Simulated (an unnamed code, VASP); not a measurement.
Al3Cu in VASP and in the unnamed code

Contents of INCAR:

```
SYSTEM = Al3Cu
PREC = Accurate
ENCUT = 520
EDIFF = 1E-6
ISMEAR = 0
SIGMA = 0.15
LREAL = .FALSE.
LASPH = .TRUE.
NELM = 80
ALGO = Fast
ISIF = 2
LWAVE = .FALSE.
LCHARG = .FALSE.
GGA = PS
NBANDS = 18
```

The input KPOINTS:

```
Automatic mesh
0
G
  18 18 6
  0 0 0
```

Contents of POSCAR:

```
Al3Cu
1.0
    2.7796830098      0.0000000000      0.0000000000
    0.0000000000      2.7796830098      0.0000000000
    0.0000000000      0.0000000000      7.6029571177
Al Cu
3 1
Direct
    0.0000000000      0.0000000000      0.4769826401
    0.5000000000      0.5000000000      0.1976710607
    0.5000000000      0.5000000000      0.7562942195
    0.0000000000      0.0000000000      0.0000000000
```

Input for the unnamed code:

```yaml
crystal:
  lattice:
    - [2.7796830098, 0.0, 0.0]
    - [0.0, 2.7796830098, 0.0]
    - [0.0, 0.0, 7.6029571177]
  atoms:
    - { symbol: Al, position: [0.0, 0.0, 0.4769826401] }
    - { symbol: Al, position: [0.5, 0.5, 0.1976710607] }
    - { symbol: Al, position: [0.5, 0.5, 0.7562942195] }
    - { symbol: Cu, position: [0.0, 0.0, 0.0] }
basis:
  ecutwfc: 420
kpoints:
  mp_grid: { grid: [18, 18, 6] }
hamiltonian:
  xc: pbesol
scf:
  occupations: { method: gaussian, width: 0.15 }
output:
  forces: true
  stress: true
  eigenvalues: true
```

Change from the starting cell: all Al atoms moved +0.175 Å, as atom 1 towards its neighbour atom 4 (Cu) at 3.801 Å.

Alike in both runs: task single point; functional PBEsol; k mesh 18 × 18 × 6; occupations gaussian, width 0.15 eV; no spin polarisation.

|  | VASP | unnamed code |
| --- | --- | --- |
| version | VASP 6.6.1 | unnamed code |
| potentials or method | VASP PAW PBE potentials, release 64 (Al, Cu) | scalar-relativistic, plane waves, PAW |
| plane-wave cutoff (eV) | 520 | 420 |
| valence electrons in the cell | 20 | 28 |

```csv
,VASP,unnamed code,unnamed code less VASP
gap on the k mesh at the Fermi level (eV),none,none,-
pressure (GPa),1.0,0.9,-0.12
"traceless stress, the component that is largest in VASP (GPa)",-0.52,-0.52,-0.001
rms of the force components (eV/Å),0.376,0.373,-0.0034
```

VASP's potentials were made for PBE, not for PBEsol. Atom by atom the forces differ by 0.009 eV/Å (rms over components). A gap of «none» marks a metal or a gap that the smearing closes. VASP's potentials hold 20 valence electrons a cell and the unnamed code's 28, so a difference there can come from the potentials and not from the codes.

Time and hardware:

|  | VASP | unnamed code |
| --- | --- | --- |
| wall time | not given | 41 s |
| run on | 1 core | 1 thread |
| processor | Intel Xeon Platinum 8259CL (Skylake/Cascade Lake) | Arm Neoverse N1 |
| launch command | `mpirun -np 1 vasp_std > vasp.out` | `dft run input.yaml --threads 1 --pin off --max-ram 2560MiB --backend cpu --events-out ev --progress --plain --runs-dir out` |

Each run was timed once on a host shared with other jobs, which can slow it. A time includes anything else that the run computed. The unnamed code was a development build.
